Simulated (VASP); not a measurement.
## GaSe: single point with PBE

The system is GaSe.

```
CELL_PARAMETERS angstrom
3.75000 0.00000 0.00000
-1.87500 3.24760 0.00000
0.00000 0.00000 16.39760
ATOMIC_POSITIONS crystal
Ga 0.33333 0.66667 0.92565
Ga 0.66667 0.33333 0.42565
Ga 0.33333 0.66667 0.57435
Ga 0.66667 0.33333 0.07435
Se 0.33333 0.66667 0.15489
Se 0.66667 0.33333 0.65489
Se 0.33333 0.66667 0.34511
Se 0.66667 0.33333 0.84511
```

This cell differs from its parent crystal: z stretched by +3 %, then relaxed in part.

```yaml
Program: VASP 6.6.1
Task: single point
Functional: PBE
Potentials_or_basis: VASP PAW PBE potentials, release 64 (Ga_d, Se)
Cutoff: 500 eV
k_mesh: 14 × 14 × 3
Occupations: fermi-dirac, width 0.05 eV
Spin: no spin polarisation
```

```yaml
Pressure: 0.5 GPa
Largest_force: 0.038 eV/Å
Band_gap_on_the_k_mesh: zero (bands 38 and 39 overlap by 1.20 eV)
```

Forces on the atoms (eV/Å):
```
Ga   0.000  0.000  0.033
Ga   0.000  0.000  0.033
Ga   0.000  0.000 -0.033
Ga   0.000  0.000 -0.033
Se   0.000  0.000  0.038
Se   0.000  0.000  0.038
Se   0.000  0.000 -0.038
Se   0.000  0.000 -0.038
```

Stress tensor (GPa, compression positive):
```
 1.30  0.00  0.00
 0.00  1.30  0.00
 0.00  0.00 -1.05
```

Levels at points of the mesh, in eV from the Fermi level:
| k point | band 35 | band 36 | band 37 | band 38 | band 39 | band 40 | band 41 | band 42 |
| --- | --- | --- | --- | --- | --- | --- | --- | --- |
| (0.00, 0.00, 0.00) | -0.85 | -0.75 | -0.75 | 0.52 | 0.59 | 1.83 | 2.34 | 2.70 |
| (0.50, 0.00, 0.00) | -2.08 | -1.91 | -1.23 | -1.03 | -0.35 | 0.33 | 1.62 | 2.27 |

Run time: 13 min on 1 thread of Oxide Virtual Turin-like Processor, on a shared host, peak memory 0.46 GiB.

Caveat: the cell differs from its parent crystal (z stretched by +3 %, then relaxed in part).
